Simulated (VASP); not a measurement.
# Pd (Fm-3m) in VASP: single point with PBEsol+D4

Aim: the single point of Pd with PBEsol+D4.

Program: VASP 6.6.1. These are calculated values, not measurements. Logs are shortened: lines on timing, memory, paths and dates and some standing lists are left out, and cuts for length are marked.

## Step 1: The cell of the first run

Symmetry: Fm-3m, No. 225, cubic system. Conventional cell: a = 3.856 Å, b = 3.856 Å, c = 3.856 Å, α = 90.00°, β = 90.00°, γ = 90.00°. Pd (site symmetry m-3m) has 12 Pd at 2.73 Å within 3.6 Å.

## Step 2: Single point, PBEsol+D4

File INCAR:

```
ALGO = Normal ; EDIFF = 1E-6
ENCUT = 500 ; GGA = PS
GGA_COMPAT = False ; ISIF = 2
ISMEAR = 0 ; IVDW = 13
LASPH = True ; LCHARG = False
LREAL = False ; LWAVE = False
NBANDS = 11 ; NELM = 120
PREC = Accurate ; SIGMA = 0.1
```

File KPOINTS:

```
k-points
0
Gamma
  18 18 18
```

File POSCAR:

```
Pd
1.0
    0.0000000000      1.9282490090      1.9282490090
    1.9282490090      0.0000000000      1.9282490090
    1.9282490090      1.9282490090      0.0000000000
Pd
1
Direct
    0.0000000000      0.0000000000      0.0000000000
```

Potentials or basis: VASP PAW PBE potentials, release 64 (Pd).

Launch:

```bash
cat potpaw_PBE.64/Pd/POTCAR > POTCAR
mpirun -np 1 vasp_std > vasp.out
```

OUTCAR:

```text
EDIFF = 1E-6
   ENCUT = 500
   GGA = PS
   ISIF = 2
   ISMEAR = 0
   IVDW = 13
   LASPH = True
   LREAL = False
   NELM = 120
   PREC = Accurate

 ion  position               nearest neighbor table
   1  0.000  0.000  0.000-

  LATTYP: Found a face centered cubic cell.
 ALAT       =     3.8564980180

  Lattice vectors:

 A1 = (   0.0000000000,   1.9282490090,   1.9282490090)
 A2 = (   1.9282490090,   0.0000000000,   1.9282490090)
 A3 = (   1.9282490090,   1.9282490090,   0.0000000000)

Analysis of symmetry for initial positions (statically):
=====================================================================
 Subroutine PRICEL returns:
 Original cell was already a primitive cell.

 Routine SETGRP: Setting up the symmetry group for a
 face centered cubic supercell.

 Subroutine GETGRP returns: Found 48 space group operations
 (whereof 48 operations were pure point group operations)
 out of a pool of 48 trial point group operations.

The static configuration has the point symmetry O_h .

Analysis of symmetry for dynamics (positions and initial velocities):
=====================================================================
 Subroutine PRICEL returns:
 Original cell was already a primitive cell.

 Routine SETGRP: Setting up the symmetry group for a
 face centered cubic supercell.

 Subroutine GETGRP returns: Found 48 space group operations
 (whereof 48 operations were pure point group operations)
 out of a pool of 48 trial point group operations.

The dynamic configuration has the point symmetry O_h .

 Subroutine INISYM returns: Found 48 space group operations
 (whereof 48 operations are pure point group operations),
 and found     1 'primitive' translations

----------------------------------------------------------------------------------------

                                     Primitive cell

  volume of cell :      14.3390

  direct lattice vectors                    reciprocal lattice vectors
     0.000000000  1.928249009  1.928249009    -0.259302610  0.259302610  0.259302610
     1.928249009  0.000000000  1.928249009     0.259302610 -0.259302610  0.259302610
     1.928249009  1.928249009  0.000000000     0.259302610  0.259302610 -0.259302610

  length of vectors
     2.726955900  2.726955900  2.726955900     0.449125294  0.449125294  0.449125294

  position of ions in fractional coordinates (direct lattice)
     0.000000000  0.000000000  0.000000000

  ion indices of the primitive-cell ions
   primitive index   ion index
                 1           1

----------------------------------------------------------------------------------------

 KPOINTS: k-points

Automatic generation of k-mesh.
 Grid dimensions read from file:
 generate k-points for:   18   18   18

 Generating k-lattice:

  Cartesian coordinates                     Fractional coordinates (reciprocal lattice)
    -0.014405701  0.014405701  0.014405701     0.055555556  0.000000000  0.000000000
     0.014405701 -0.014405701  0.014405701     0.000000000  0.055555556  0.000000000
     0.014405701  0.014405701 -0.014405701     0.000000000  0.000000000  0.055555556

  Length of vectors
     0.024951405  0.024951405  0.024951405

  Shift w.r.t. Gamma in fractional coordinates (k-lattice)
     0.000000000  0.000000000  0.000000000

 Subroutine IBZKPT returns following result:
 ===========================================

 Found    195 irreducible k-points:

 Following reciprocal coordinates:
            Coordinates               Weight
  0.000000  0.000000  0.000000      1.000000
  0.055556  0.000000  0.000000      8.000000
  0.111111  0.000000  0.000000      8.000000
  0.166667  0.000000  0.000000      8.000000
  0.222222  0.000000  0.000000      8.000000
  0.277778  0.000000  0.000000      8.000000
[... 16 lines left out ...]
 -0.277778  0.055556  0.000000     24.000000
 -0.222222  0.055556  0.000000     24.000000
 [... further k-points ...]
   k-points           NKPTS =    195   k-points in BZ     NKDIM =    195   number of bands    NBANDS=     11
   number of dos      NEDOS =    301   number of ions     NIONS =      1
   total plane-waves  NPLWV =   8000
   dimension x,y,z NGX =    20 NGY =   20 NGZ =   20
   dimension x,y,z NGXF=    40 NGYF=   40 NGZF=   40
   ions per type =               1
   NGX,Y,Z   is equivalent  to a cutoff of  12.19, 12.19, 12.19 a.u.
   NGXF,Y,Z  is equivalent  to a cutoff of  24.39, 24.39, 24.39 a.u.
 SYSTEM =  unknown system
   PREC   = accura    normal or accurate (medium, high low for compatibility)
   ISTART =      0    job   : 0-new  1-cont  2-samecut
   ICHARG =      2    charge: 1-file 2-atom 10-const
   ISPIN  =      1    spin polarized calculation?
   LNONCOLLINEAR =      F non collinear calculations
   LSORBIT =      F    spin-orbit coupling
   LASPH  =      T    aspherical Exc in radial PAW
   ENCUT  =  500.0 eV  36.75 Ry    6.06 a.u.   4.97  4.97  4.97*2*pi/ulx,y,z
   NELM   =    120;   NELMIN=  2; NELMDL= -5     # of ELM steps
   EDIFF  = 0.1E-05   stopping-criterion for ELM
   LREAL  =      F    real-space projection
   EDIFFG = 0.1E-04   stopping-criterion for IOM
   NSW    =      0    number of steps for IOM
   IBRION =     -1    ionic relax: 0-MD 1-quasi-New 2-CG
   NFREE  =      0    steps in history (QN), initial steepest desc. (CG)
   ISIF   =      2    stress and relaxation
   ISYM   =      2    0-nonsym 1-usesym 2-fastsym
   POTIM  = 0.5000    time-step for ionic-motion
   TEBEG  =    0.0;   TEEND  =   0.0 temperature during run
   PSTRESS=    0.0 pullay stress
   NELECT =      10.0000    total number of electrons
   NUPDOWN=      -1.0000    fix difference up-down
   EMIN   =  10.00;   EMAX   =-10.00  energy-range for DOS
   EFERMI =   0.00;   METHOD = LEGACY
   ISMEAR =     0;   SIGMA  =   0.10  broadening in eV -4-tet -1-fermi 0-gaus
   EFERMI_NEDOS =   21; number of points for ismear=-14 and -15
   IALGO  =     38    algorithm
   IMIX   =      4    mixing-type and parameters
     AMIX     =   0.40;   BMIX     =  1.00
     AMIX_MAG =   1.60;   BMIX_MAG =  1.00
  volume/ion in A,a.u.               =      14.34        96.76
  Fermi-wavevector in a.u.,A,eV,Ry     =   1.451783  2.743472 28.676645  2.107674
  Thomas-Fermi vector in A             =   2.569240
   LORBIT       =      0    0 simple, 1 ext, 2 COOP (PROOUT), +10 PAW based schemes
   GGA     = PS    functional components
   LHFCALC =     F    Hartree Fock is set to
   AEXX    =    0.0000 exact exchange contribution
   IVDW    =    13    specifies the selected vdW correction
   LEPSILON=     F    determine dielectric tensor
   LRPA    =     F    only Hartree local field effects (RPA)
 non-spin polarized calculation
 Gauss-broadening in eV      SIGMA  =   0.10
  energy-cutoff  :      500.00
  volume of cell :       14.34
 maximum number of plane-waves:       375
   NGX =  9   NGY =  9   NGZ =  9

 number of electron      10.0000004 magnetization

 Free energy of the ion-electron system (eV)
  ---------------------------------------------------
  ext. energy  EPLUGINS =         0.00000000
  ---------------------------------------------------
  free energy    TOTEN  =        -5.96780458 eV

  energy without entropy =       -5.95654033  energy(sigma->0) =       -5.96217245

 E-fermi :  10.1109     XC(G=0): -13.5567

 val. band max:       10.1101081821   @ k =  -0.4444   0.3889   0.1111
 cond. band min:      10.1124092032   @ k =   0.5000   0.1111   0.0000
 fundamental gap:      0.0023010211
 Fermi energy:        10.1108532361

 k-point     1 :       0.0000    0.0000    0.0000
  band No.  band energies     occupation
      1       2.6433      2.00000
      2       7.1200      2.00000
      3       7.1200      2.00000
      4       7.1200      2.00000
      5       8.8301      2.00000
      6       8.8301      2.00000
      7      27.2420      0.00000
      8      32.1753      0.00000
      9      32.1753      0.00000
     10      32.1753      0.00000
     11      36.1043      0.00000

 k-point     2 :       0.0556    0.0000    0.0000
  band No.  band energies     occupation
      1       2.7587      2.00000
      2       7.0770      2.00000
      3       7.1611      2.00000
      4       7.1611      2.00000
      5       8.8097      2.00000
      6       8.8097      2.00000
      7      27.3731      0.00000
      8      31.4130      0.00000
      9      32.3142      0.00000
     10      32.3142      0.00000
     11      36.1437      0.00000

 k-point     3 :       0.1111    0.0000    0.0000
  band No.  band energies     occupation
      1       3.0919      2.00000
      2       6.9695      2.00000
      3       7.2687      2.00000
      4       7.2687      2.00000
      5       8.7664      2.00000
      6       8.7664      2.00000
      7      27.6803      0.00000
      8      29.8642      0.00000
      9      32.7103      0.00000
     10      32.7103      0.00000
     11      36.1693      0.00000

 k-point     4 :       0.1667    0.0000    0.0000
  band No.  band energies     occupation
      1       3.5943      2.00000
      2       6.8673      2.00000
      3       7.3895      2.00000
      4       7.3895      2.00000
      5       8.7584      2.00000
      6       8.7584      2.00000
      7      27.4900      0.00000
      8      28.6110      0.00000
      9      33.2933      0.00000
     10      33.2933      0.00000
     11      36.2294      0.00000
[... 239 lines left out ...]
 k-point    22 :      -0.3333    0.0556    0.0000
  band No.  band energies     occupation
      1       4.7301      2.00000
      2       7.2110      2.00000
      3       7.2987      2.00000
      4       8.2578      2.00000
      5       9.3733      2.00000
      6      10.1182      0.91757
      7      21.1248      0.00000
      8      27.4340      0.00000
      9      31.4669      0.00000
     10      33.5610      0.00000
     11      36.1167      0.00000

 k-point    23 :      -0.2778    0.0556    0.0000
  band No.  band energies     occupation
      1       4.6874      2.00000
      2       7.2667      2.00000
      3       7.4161      2.00000
      4       7.4829      2.00000
      5       8.9981      2.00000
      6       9.6305      2.00000
      7      23.1653      0.00000
      8      27.9664      0.00000
      9      32.1295      0.00000
     10      35.0810      0.00000
     11      35.4203      0.00000

 k-point    24 :      -0.2222    0.0556    0.0000
  band No.  band energies     occupation
      1       4.3976      2.00000
      2       6.8719      2.00000
      3       7.4605      2.00000
      4       7.4983      2.00000
      5       8.6962      2.00000
      6       9.2496      2.00000
      7      25.2041      0.00000
      8      28.3877      0.00000
      9      32.5764      0.00000
     10      34.8775      0.00000
     11      35.3356      0.00000

 [... further k-points ...]

------------------------ aborting loop because EDIFF is reached ----------------------------------------

  DFT-D4 for vdW energy calculation

  Edisp (eV):   -0.29396

  FORCE on cell =-STRESS in cart. coord.  units (eV):
  Direction    XX          YY          ZZ          XY          YZ          ZX
  --------------------------------------------------------------------------------------
  -------------------------------------------------------------------------------------
  Total      -0.02457    -0.02457    -0.02457     0.00000     0.00000     0.00000
  in kB      -2.74584    -2.74584    -2.74584     0.00000     0.00000     0.00000
  external pressure =       -2.75 kB  Pullay stress =        0.00 kB

 VOLUME and BASIS-vectors are now :
 -----------------------------------------------------------------------------
  energy-cutoff  :      500.00
  volume of cell :       14.34
      direct lattice vectors                 reciprocal lattice vectors
     0.000000000  1.928249009  1.928249009    -0.259302610  0.259302610  0.259302610
     1.928249009  0.000000000  1.928249009     0.259302610 -0.259302610  0.259302610
     1.928249009  1.928249009  0.000000000     0.259302610  0.259302610 -0.259302610

 POSITION                                       TOTAL-FORCE (eV/Angst)
 -----------------------------------------------------------------------------------
      0.00000      0.00000      0.00000         0.000000      0.000000      0.000000
 -----------------------------------------------------------------------------------
    total drift:                                0.000000      0.000000      0.000000

  FREE ENERGIE OF THE ION-ELECTRON SYSTEM (eV)
  ---------------------------------------------------
  free  energy   TOTEN  =        -6.2617612425 eV

  energy  without entropy=       -6.2504969871  energy(sigma->0) =       -6.25612911
```

Run time: 21 s. Hardware: 1 thread of Intel Xeon 8481C, shared host; peak memory 0.15 GiB.

What came out:

- Free energy: -6.2618 eV
- Pressure: -0.3 GPa
- Band gap on the k mesh: zero (bands 5 and 6 overlap by 1.66 eV)
- Dispersion energy per atom: -0.294 eV

Caveat: the PAW data sets were made with another functional, which shifts forces and pressure a little.
